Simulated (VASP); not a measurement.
The system is PtSe2.

```xyz
3
Lattice="3.7240 0.0000 0.0000 -1.8620 3.2251 0.0000 0.0000 0.0000 5.0620" Properties=species:S:1:pos:R:3 pbc="T T T"
Pt    0.0000    0.0000    0.0000
Se    0.0000    2.1501    1.2655
Se    1.8620    1.0750    3.7965
```

| Property | Result |
| --- | --- |
| Program | VASP 6.6.1 |
| Task | relaxation of volume and atoms at fixed shape |
| Functional | PBE |
| Potentials or basis | VASP PAW PBE potentials, release 64 (Pt, Se) |
| Cutoff | 500 eV |
| k mesh | 8 × 8 × 5 |
| Occupations | methfessel-paxton, width 0.15 eV |
| Spin | no spin polarisation |

At the start: pressure 7.3 GPa; volume 20.27 Å³/atom.

**Question.** How do energy, volume and symmetry change on relaxing?

**Answer.** Over 7 steps the energy falls by 25.7 meV/atom and the volume is 21.51 Å³/atom (+6.1 %); space group P-3m1 (No. 164, to 0.1 Å) before and after.

The path:
```csv
step,energy change (eV),largest force (eV/Å),pressure (GPa),volume (Å³)
1,0.0000,0.5991,7.30,60.80
2,0.0903,0.9931,-7.97,69.28
3,-0.0739,0.1334,-0.01,63.99
4,-0.0739,0.1203,0.11,63.92
5,-0.0739,0.1075,0.24,63.86
6,-0.0751,0.0854,0.20,64.02
7,-0.0771,0.0201,0.11,64.52
```

Final structure:
```cif
data_structure
_symmetry_space_group_name_H-M 'P 1'
_symmetry_Int_Tables_number 1
_cell_length_a 3.7986
_cell_length_b 3.7986
_cell_length_c 5.1634
_cell_angle_alpha 90.000
_cell_angle_beta 90.000
_cell_angle_gamma 120.000
_cell_volume 64.52
loop_
_atom_site_label
_atom_site_type_symbol
_atom_site_fract_x
_atom_site_fract_y
_atom_site_fract_z
_atom_site_occupancy
Pt1 Pt 0.00000 0.00000 0.00000 1
Se1 Se 0.33333 0.66667 0.24851 1
Se2 Se 0.66667 0.33333 0.75149 1
```

Caveat: the relaxation stopped at a loose force limit of 0.05 eV/Å, so its end isn't a converged minimum.

The PBE cell relaxation behind this (3 atoms in its input) needed 2.6 min on one MPI rank of Intel Xeon 8481C. The command was `mpirun -np 1 vasp_std > vasp.out`. The host was shared, so the time is rough.
